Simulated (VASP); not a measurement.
A run of VASP 6.6.1 is set up as follows.

File INCAR:

```
SYSTEM = Be3CdSe4
  ALGO = Normal
  EDIFF = 1E-6
  ENCUT = 600
  GGA = PE
  GGA_COMPAT = .FALSE.
  ISIF = 2
  ISMEAR = 0
  LASPH = .TRUE.
  LCHARG = .FALSE.
  LREAL = .FALSE.
  LWAVE = .FALSE.
  NBANDS = 31
  NELM = 120
  PREC = Accurate
  SIGMA = 0.15
```

File KPOINTS:

```
k-points
0
G
  3 3 3
  0 0 0
```

File POSCAR:

```
Be3CdSe4
1.0
   -2.6378944900      2.6378944900      5.0279064353
    2.6378944900     -2.6378944900      5.0279064353
    2.6378944900      2.6378944900     -5.0279064353
Be Cd Se
3 1 4
Direct
    0.2500000000      0.7500000000      0.5000000000
    0.5000000000      0.5000000000      0.0000000000
    0.7500000000      0.2500000000      0.5000000000
    0.0000000000      0.0000000000      0.0000000000
    0.0000000000      0.5000000000      0.5000000000
    0.2752934639      0.2752934639      0.0000000000
    0.5000000000      0.0000000000      0.5000000000
    0.7247065361      0.7247065361      0.0000000000
```

Potentials or basis: VASP PAW PBE potentials, release 64 (Be, Cd, Se).

Command:

```sh
$ cat potpaw_PBE.64/Be/POTCAR potpaw_PBE.64/Cd/POTCAR potpaw_PBE.64/Se/POTCAR > POTCAR
$ mpirun -np 1 vasp_std > vasp.out
```

Task: Estimate the band gap on the k mesh.

Result: Zero (band 21 reaches 4.19 eV, above the bottom of band 22 at 4.01 eV).

Task: What does it give for the largest force?

Result: 0.040 eV/Å.

Task: Predict the pressure.

Result: 0.5 GPa.

Stress tensor (GPa, compression positive):
```
0.54 0.00 0.00
0.00 0.54 0.00
0.00 0.00 0.40
```

Caveat: the k points lie up to 0.56 Å⁻¹ apart.

The PBE single point behind this (8 atoms in its input) took 49 s of wall time on one MPI rank of Intel Xeon Platinum 8375C (Ice Lake). The host was shared with other jobs, which can slow a run.
